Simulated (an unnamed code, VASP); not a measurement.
## NbP: VASP beside the unnamed code

```xyz
4
Lattice="-1.6735 1.6735 5.7140 1.6735 -1.6735 5.7140 1.6735 1.6735 -5.7140" Properties=species:S:1:pos:R:3 pbc="T T T"
Nb    0.0000    0.0000    8.5714
Nb    1.6735    0.0000    5.7144
P     0.0000    0.0000    3.8009
P     1.6735    0.0000    0.9439
```

Alike in both runs: functional PBE; k mesh 18 × 18 × 18; occupations gaussian, width 0.1 eV; no spin polarisation.

The unnamed code relaxed the structure, and its values are those at the end. VASP's run is a single point on that final structure, the one shown.

|  | VASP | unnamed code |
| --- | --- | --- |
| version | VASP 6.6.1 | unnamed code |
| potentials or method | VASP PAW PBE potentials, release 64 (Nb_sv, P) | scalar-relativistic, plane waves, PAW |
| plane-wave cutoff (eV) | 520 | 420 |
| valence electrons in the cell | 36 | 36 |

The unnamed code gave:

- gap on the k mesh at the Fermi level (eV): none
- pressure (GPa): 0.0

Task: What did VASP give for the same quantities?

Result: gap on the k mesh at the Fermi level (eV): none; pressure (GPa): -0.4.

A gap of «none» marks a metal or a gap that the smearing closes.

How long it took:

|  | VASP | unnamed code |
| --- | --- | --- |
| wall time | not given | 6.1 min |
| run on | 1 core | 1 thread |
| processor | Intel Xeon Platinum 8488C (Sapphire Rapids) | Intel Xeon Platinum 8259CL (Skylake/Cascade Lake) |
| launch command | `mpirun -np 1 vasp_std > vasp.out` | `dft run input.yaml --threads 1 --pin off --max-ram 3072MiB --backend cpu --events-out ev --progress --plain --runs-dir out` |

Each time is that of a single run on a shared host, so it is rough. The unnamed code's time covers its whole relaxation, of 4 steps. The unnamed code was a development build. These times show the scale of the cost.
